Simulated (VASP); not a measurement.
# Hg4S (Im-3m) in VASP: further runs

The runs below take Hg4S through single point, relaxation of cell and atoms, with PBE.

Everything below comes from runs of VASP 6.6.1. Logs are shortened: lines on timing, memory, paths and dates and some standing lists are left out, and cuts for length are marked.

### Step 1. The cell of the first run

The structure is cubic, space group Im-3m (No. 229). The conventional cell has a = 6.746 Å, b = 6.746 Å, c = 6.746 Å, α = 90.00°, β = 90.00°, γ = 90.00°. Hg (site symmetry -3m) has 2 S at 2.92 Å and 6 Hg at 3.37 Å within 3.8 Å. S (site symmetry m-3m) has 8 Hg at 2.92 Å within 3.8 Å.

The cell was generated, and may not be a known phase.

### Step 2. Single point, PBE

INCAR reads:

```
SYSTEM = Hg4S
  ALGO = Normal
  EDIFF = 1E-6
  ENCUT = 500
  GGA = PE
  GGA_COMPAT = .False.
  ISIF = 2
  ISMEAR = 0
  LASPH = .True.
  LCHARG = .False.
  LREAL = .False.
  LWAVE = .False.
  NBANDS = 35
  NELM = 120
  PREC = Accurate
  SIGMA = 0.1
```

KPOINTS reads:

```
k-points
0
Gamma
  4 4 4
  0 0 0
```

POSCAR reads:

```
Hg4S
1.0
   -3.3730143664      3.3730143664      3.3730143664
    3.3730143664     -3.3730143664      3.3730143664
    3.3730143664      3.3730143664     -3.3730143664
Hg S
4 1
Direct
    0.5000000000      0.5000000000      0.5000000000
    0.5000000000      0.0000000000      0.0000000000
    0.0000000000      0.0000000000      0.5000000000
    0.0000000000      0.5000000000      0.0000000000
    0.0000000000      0.0000000000      0.0000000000
```

Potentials or basis: VASP PAW PBE potentials, release 64 (Hg, S).

Command:

```
$ cat potpaw_PBE.64/Hg/POTCAR potpaw_PBE.64/S/POTCAR > POTCAR
$ mpirun -np 1 vasp_std > vasp.out
```

OUTCAR:

```text
SYSTEM = Hg4S
   EDIFF = 1E-6
   ENCUT = 500
   GGA = PE
   ISIF = 2
   ISMEAR = 0
   LASPH = .True.
   LREAL = .False.
   NELM = 120
   PREC = Accurate

 ion  position               nearest neighbor table
   1  0.500  0.500  0.500-   5 2.92   5 2.92   4 3.37   2 3.37   2 3.37   4 3.37   3 3.37   3 3.37

   2  0.500  0.000  0.000-   5 2.92   5 2.92   4 3.37   1 3.37   1 3.37   3 3.37   3 3.37   4 3.37

   3  0.000  0.000  0.500-   5 2.92   5 2.92   4 3.37   1 3.37   2 3.37   4 3.37   2 3.37   1 3.37

   4  0.000  0.500  0.000-   5 2.92   5 2.92   3 3.37   1 3.37   2 3.37   3 3.37   1 3.37   2 3.37

   5  0.000  0.000  0.000-   1 2.92   2 2.92   3 2.92   4 2.92   3 2.92   4 2.92   2 2.92   1 2.92

  LATTYP: Found a body centered cubic cell.
 ALAT       =     6.7460287328

  Lattice vectors:

 A1 = (  -3.3730143664,   3.3730143664,   3.3730143664)
 A2 = (   3.3730143664,  -3.3730143664,   3.3730143664)
 A3 = (   3.3730143664,   3.3730143664,  -3.3730143664)

Analysis of symmetry for initial positions (statically):
=====================================================================
 Subroutine PRICEL returns:
 Original cell was already a primitive cell.

 Routine SETGRP: Setting up the symmetry group for a
 body centered cubic supercell.

 Subroutine GETGRP returns: Found 48 space group operations
 (whereof 48 operations were pure point group operations)
 out of a pool of 48 trial point group operations.

The static configuration has the point symmetry O_h .

Analysis of symmetry for dynamics (positions and initial velocities):
=====================================================================
 Subroutine PRICEL returns:
 Original cell was already a primitive cell.

 Routine SETGRP: Setting up the symmetry group for a
 body centered cubic supercell.

 Subroutine GETGRP returns: Found 48 space group operations
 (whereof 48 operations were pure point group operations)
 out of a pool of 48 trial point group operations.

The dynamic configuration has the point symmetry O_h .

 Subroutine INISYM returns: Found 48 space group operations
 (whereof 48 operations are pure point group operations),
 and found     1 'primitive' translations

----------------------------------------------------------------------------------------

                                     Primitive cell

  volume of cell :     153.5022

  direct lattice vectors                    reciprocal lattice vectors
    -3.373014366  3.373014366  3.373014366     0.000000000  0.148235360  0.148235360
     3.373014366 -3.373014366  3.373014366     0.148235360  0.000000000  0.148235360
     3.373014366  3.373014366 -3.373014366     0.148235360  0.148235360  0.000000000

  length of vectors
     5.842232257  5.842232257  5.842232257     0.209636457  0.209636457  0.209636457

  position of ions in fractional coordinates (direct lattice)
     0.500000000  0.500000000  0.500000000
     0.500000000  0.000000000  0.000000000
     0.000000000  0.000000000  0.500000000
     0.000000000  0.500000000  0.000000000
     0.000000000  0.000000000  0.000000000

  ion indices of the primitive-cell ions
   primitive index   ion index
                 1           1
                 2           2
                 3           3
                 4           4
                 5           5

----------------------------------------------------------------------------------------

 KPOINTS: k-points

Automatic generation of k-mesh.
 Grid dimensions read from file:
 generate k-points for:    4    4    4

 Generating k-lattice:

  Cartesian coordinates                     Fractional coordinates (reciprocal lattice)
     0.000000000  0.037058840  0.037058840     0.250000000  0.000000000  0.000000000
     0.037058840  0.000000000  0.037058840     0.000000000  0.250000000  0.000000000
     0.037058840  0.037058840  0.000000000     0.000000000  0.000000000  0.250000000

  Length of vectors
     0.052409114  0.052409114  0.052409114

  Shift w.r.t. Gamma in fractional coordinates (k-lattice)
     0.000000000  0.000000000  0.000000000

 Subroutine IBZKPT returns following result:
 ===========================================

 Found      8 irreducible k-points:

 Following reciprocal coordinates:
            Coordinates               Weight
  0.000000  0.000000  0.000000      1.000000
  0.250000  0.000000  0.000000     12.000000
  0.500000  0.000000  0.000000      6.000000
  0.250000  0.250000  0.000000     24.000000
  0.250000  0.250000  0.250000      2.000000
 -0.250000  0.250000  0.250000      6.000000
  0.500000  0.500000  0.250000     12.000000
  0.500000  0.500000  0.500000      1.000000
   k-points           NKPTS =      8   k-points in BZ     NKDIM =      8   number of bands    NBANDS=     35
   number of dos      NEDOS =    301   number of ions     NIONS =      5
   total plane-waves  NPLWV = 110592
   dimension x,y,z NGX =    48 NGY =   48 NGZ =   48
   dimension x,y,z NGXF=    96 NGYF=   96 NGZF=   96
   ions per type =               4   1
   NGX,Y,Z   is equivalent  to a cutoff of  13.66, 13.66, 13.66 a.u.
   NGXF,Y,Z  is equivalent  to a cutoff of  27.32, 27.32, 27.32 a.u.
 SYSTEM =  Hg4S
   PREC   = accura    normal or accurate (medium, high low for compatibility)
   ISTART =      0    job   : 0-new  1-cont  2-samecut
   ICHARG =      2    charge: 1-file 2-atom 10-const
   ISPIN  =      1    spin polarized calculation?
   LNONCOLLINEAR =      F non collinear calculations
   LSORBIT =      F    spin-orbit coupling
   LASPH  =      T    aspherical Exc in radial PAW
   ENCUT  =  500.0 eV  36.75 Ry    6.06 a.u.  10.65 10.65 10.65*2*pi/ulx,y,z
   NELM   =    120;   NELMIN=  2; NELMDL= -5     # of ELM steps
   EDIFF  = 0.1E-05   stopping-criterion for ELM
   LREAL  =      F    real-space projection
   EDIFFG = 0.1E-04   stopping-criterion for IOM
   NSW    =      0    number of steps for IOM
   IBRION =     -1    ionic relax: 0-MD 1-quasi-New 2-CG
   NFREE  =      0    steps in history (QN), initial steepest desc. (CG)
   ISIF   =      2    stress and relaxation
   ISYM   =      2    0-nonsym 1-usesym 2-fastsym
   POTIM  = 0.5000    time-step for ionic-motion
   TEBEG  =    0.0;   TEEND  =   0.0 temperature during run
   PSTRESS=    0.0 pullay stress
   NELECT =      54.0000    total number of electrons
   NUPDOWN=      -1.0000    fix difference up-down
   EMIN   =  10.00;   EMAX   =-10.00  energy-range for DOS
   EFERMI =   0.00;   METHOD = LEGACY
   ISMEAR =     0;   SIGMA  =   0.10  broadening in eV -4-tet -1-fermi 0-gaus
   EFERMI_NEDOS =   21; number of points for ismear=-14 and -15
   IALGO  =     38    algorithm
   IMIX   =      4    mixing-type and parameters
     AMIX     =   0.40;   BMIX     =  1.00
     AMIX_MAG =   1.60;   BMIX_MAG =  1.00
  volume/ion in A,a.u.               =      30.70       207.18
  Fermi-wavevector in a.u.,A,eV,Ry     =   1.155672  2.183903 18.171636  1.335578
  Thomas-Fermi vector in A             =   2.292299
   LORBIT       =      0    0 simple, 1 ext, 2 COOP (PROOUT), +10 PAW based schemes
   GGA     = PE    functional components
   LHFCALC =     F    Hartree Fock is set to
   AEXX    =    0.0000 exact exchange contribution
   IVDW    =     0    specifies the selected vdW correction
   LEPSILON=     F    determine dielectric tensor
   LRPA    =     F    only Hartree local field effects (RPA)
 non-spin polarized calculation
 Gauss-broadening in eV      SIGMA  =   0.10
  energy-cutoff  :      500.00
  volume of cell :      153.50
 maximum number of plane-waves:      3928
 NGX is ok and might be reduce to    48

 number of electron      54.0000001 magnetization

 Free energy of the ion-electron system (eV)
  ---------------------------------------------------
  ext. energy  EPLUGINS =         0.00000000
  ---------------------------------------------------
  free energy    TOTEN  =        -3.53452650 eV

  energy without entropy =       -3.52789811  energy(sigma->0) =       -3.53121231

 E-fermi :   0.9658     XC(G=0):  -8.9563

 val. band max:        0.8974041692   @ k =   0.2500   0.0000   0.0000
 cond. band min:       1.3405477498   @ k =   0.5000   0.5000   0.2500
 fundamental gap:      0.4431435806
 Fermi energy:         0.9658224457

 k-point     1 :       0.0000    0.0000    0.0000
  band No.  band energies     occupation
      1     -11.8847      2.00000
      2      -5.7088      2.00000
      3      -5.7088      2.00000
      4      -5.5226      2.00000
      5      -5.5226      2.00000
      6      -5.4539      2.00000
[... 27 lines left out ...]
     34       6.0756      0.00000
     35       7.2554      0.00000

 k-point     2 :       0.2500    0.0000    0.0000
  band No.  band energies     occupation
      1     -11.7961      2.00000
      2      -5.6690      2.00000
      3      -5.5745      2.00000
      4      -5.5538      2.00000
      5      -5.4451      2.00000
      6      -5.4168      2.00000
[... 27 lines left out ...]
     34       6.4040      0.00000
     35       7.9241      0.00000

 k-point     3 :       0.5000    0.0000    0.0000
  band No.  band energies     occupation
      1     -11.7013      2.00000
      2      -5.8855      2.00000
      3      -5.5523      2.00000
      4      -5.4568      2.00000
      5      -5.4167      2.00000
      6      -5.3259      2.00000
[... 27 lines left out ...]
     34       6.4195      0.00000
     35       7.6942      0.00000

 k-point     4 :       0.2500    0.2500    0.0000
  band No.  band energies     occupation
      1     -11.7018      2.00000
      2      -5.7457      2.00000
      3      -5.5750      2.00000
      4      -5.4762      2.00000
      5      -5.4094      2.00000
      6      -5.3366      2.00000
[... 27 lines left out ...]
     34       6.8588      0.00000
     35       7.3143      0.00000

 k-point     5 :       0.2500    0.2500    0.2500
  band No.  band energies     occupation
      1     -11.6969      2.00000
      2      -5.4690      2.00000
      3      -5.4690      2.00000
      4      -5.4690      2.00000
      5      -5.1257      2.00000
      6      -5.1257      2.00000
[... 27 lines left out ...]
     34       6.2662      0.00000
     35       6.2662      0.00000

 k-point     6 :      -0.2500    0.2500    0.2500
  band No.  band energies     occupation
      1     -11.7075      2.00000
      2      -5.6609      2.00000
      3      -5.6491      2.00000
      4      -5.6491      2.00000
      5      -5.6410      2.00000
      6      -5.4664      2.00000
[... 27 lines left out ...]
     34       7.2571      0.00000
     35       7.2571      0.00000

 k-point     7 :       0.5000    0.5000    0.2500
  band No.  band energies     occupation
      1     -11.6127      2.00000
      2      -5.9688      2.00000
      3      -5.7983      2.00000
      4      -5.6740      2.00000
      5      -5.5628      2.00000
      6      -5.5529      2.00000
[... 27 lines left out ...]
     34       6.7936      0.00000
     35       8.6709      0.00000

 k-point     8 :       0.5000    0.5000    0.5000
  band No.  band energies     occupation
      1     -11.5174      2.00000
      2      -6.0561      2.00000
      3      -6.0561      2.00000
      4      -6.0561      2.00000
      5      -5.6129      2.00000
      6      -5.6129      2.00000
[... 27 lines left out ...]
     34       4.4602      0.00000
     35      10.1521      0.00000

------------------------ aborting loop because EDIFF is reached ----------------------------------------

  FORCE on cell =-STRESS in cart. coord.  units (eV):
  Direction    XX          YY          ZZ          XY          YZ          ZX
  --------------------------------------------------------------------------------------
  -------------------------------------------------------------------------------------
  Total        0.1399318      0.1399318      0.1399318     -0.0000000     -0.0000000      0.0000000
  in kB        1.4605367      1.4605367      1.4605367     -0.0000000     -0.0000000      0.0000000
  external PRESSURE =       1.4605367 kB  Pullay stress =       0.0000000 kB

 VOLUME and BASIS-vectors are now :
 -----------------------------------------------------------------------------
  energy-cutoff  :      500.00
  volume of cell :      153.50
      direct lattice vectors                 reciprocal lattice vectors
    -3.373014366  3.373014366  3.373014366     0.000000000  0.148235360  0.148235360
     3.373014366 -3.373014366  3.373014366     0.148235360  0.000000000  0.148235360
     3.373014366  3.373014366 -3.373014366     0.148235360  0.148235360  0.000000000

 POSITION                                       TOTAL-FORCE (eV/Angst)
 -----------------------------------------------------------------------------------
      1.68651      1.68651      1.68651        -0.000000     -0.000000      0.000000
     -1.68651      1.68651      1.68651        -0.000000     -0.000000      0.000000
      1.68651      1.68651     -1.68651         0.000000      0.000000     -0.000000
      1.68651     -1.68651      1.68651        -0.000000      0.000000     -0.000000
      0.00000      0.00000      0.00000        -0.000000      0.000000     -0.000000
 -----------------------------------------------------------------------------------
    total drift:                                0.000000      0.000000     -0.000000

  FREE ENERGIE OF THE ION-ELECTRON SYSTEM (eV)
  ---------------------------------------------------
  free  energy   TOTEN  =        -3.5345265035 eV

  energy  without entropy=       -3.5278981079  energy(sigma->0) =       -3.53121231
```

It took 69 s on 1 thread of Intel Xeon 8481C, shared host; peak memory 0.32 GiB.

Results:

```
Free energy            : -3.5345 eV
Pressure               : 0.1 GPa
Band gap on the k mesh : zero (bands 27 and 28 overlap by 1.76 eV)
```

Caveat: spin-orbit coupling is left out, which moves the levels of the heavy elements.

[end of part 1 of 2]

The gap in the log of VASP goes by the Fermi energy; the results here count the filled bands.